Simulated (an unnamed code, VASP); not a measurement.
Yb3InC in VASP and in the unnamed code

File INCAR:

```
SYSTEM = Yb3InC
PREC     = Accurate       ! precision mode
ENCUT    = 520            ! plane-wave cutoff, eV
EDIFF    = 1E-7           ! SCF threshold, eV
ISMEAR   = -1             ! smearing method
SIGMA    = 0.05           ! smearing width, eV
LREAL    = .FALSE.        ! projectors in reciprocal space
LASPH    = .TRUE.         ! aspherical terms in the spheres
NELM     = 150            ! most SCF steps
ALGO     = Normal         ! electronic algorithm
ISIF     = 2              ! what is computed and relaxed
LWAVE    = .FALSE.        ! write WAVECAR
LCHARG   = .FALSE.        ! write CHGCAR
ISPIN    = 2              ! spin polarisation
MAGMOM   = 1 1 1 0 0      ! initial moments
LORBIT   = 11             ! projections on sites
LMAXMIX  = 6              ! l up to which the mixer works
GGA      = PE             ! functional
NBANDS   = 56             ! bands
```

The input KPOINTS:

```
regular mesh
0
G
  5 5 5
  0 0 0
```

File POSCAR:

```
Yb3InC
1.0
    4.9598864262      0.0000000000      0.0000000000
    0.0000000000      4.9598864262      0.0000000000
    0.0000000000      0.0000000000      4.9598864262
Yb In C
3 1 1
Direct
    0.0000000000      0.5000000000      0.5000000000
    0.5000000000      0.5000000000      0.0000000000
    0.5000000000      0.0000000000      0.5000000000
    0.0000000000      0.0000000000      0.0000000000
    0.5000000000      0.5000000000      0.5000000000
```

The input input.yaml:

```yaml
crystal:
  lattice:
    - [4.9598864262, 0.0, 0.0]
    - [0.0, 4.9598864262, 0.0]
    - [0.0, 0.0, 4.9598864262]
  atoms:
    - { symbol: Yb, position: [0.0, 0.5, 0.5], spin: 1.0 }
    - { symbol: Yb, position: [0.5, 0.5, 0.0], spin: 1.0 }
    - { symbol: Yb, position: [0.5, 0.0, 0.5], spin: 1.0 }
    - { symbol: In, position: [0.0, 0.0, 0.0] }
    - { symbol: C, position: [0.5, 0.5, 0.5] }
hamiltonian:
  xc: pbe
  pseudopotentials: { kind: paw }
magnetization:
  spin_polarized: true
kpoints:
  mp_grid: { grid: [5, 5, 5] }
scf:
  occupations: { method: fermi_dirac, width: 0.05 }
output:
  forces: true
  stress: true
  eigenvalues: true
```

Alike in both runs: task single point; functional PBE; k mesh 5 × 5 × 5; occupations fermi-dirac, width 0.05 eV; collinear spin.

|  | VASP | unnamed code |
| --- | --- | --- |
| version | VASP 6.6.1 | unnamed code |
| potentials or method | VASP PAW PBE potentials, release 64 (Yb, In_d, C) | unnamed-code PAW |
| plane-wave cutoff (eV) | 520 | 420 |
| valence electrons in the cell | 89 | 89 |

|  | VASP | unnamed code | unnamed code less VASP |
| --- | --- | --- | --- |
| gap on the k mesh at the Fermi level (eV) | none | none | - |
| pressure (GPa) | -1.3 | -1.1 | +0.18 |
| net moment per atom (μB) | 0.00 | 0.00 | 0.000 |

A gap of «none» marks a metal or a gap that the smearing closes.

Spin-orbit coupling is off throughout.

Cost of the runs:

|  | VASP | unnamed code |
| --- | --- | --- |
| wall time | not given | 11 s |
| run on | 1 core | 2 threads |
| processor | Intel Xeon Platinum 8488C (Sapphire Rapids) | Arm Neoverse V2 |
| launch command | `mpirun -np 1 vasp_std > vasp.out` | `dft run input.yaml --threads 2 --pin off --max-ram 5120MiB --backend cpu --events-out ev --progress --plain --runs-dir out` |

Each run was timed once on a host shared with other jobs, which can slow it. A time includes anything else that the run computed. The unnamed code was a development build.
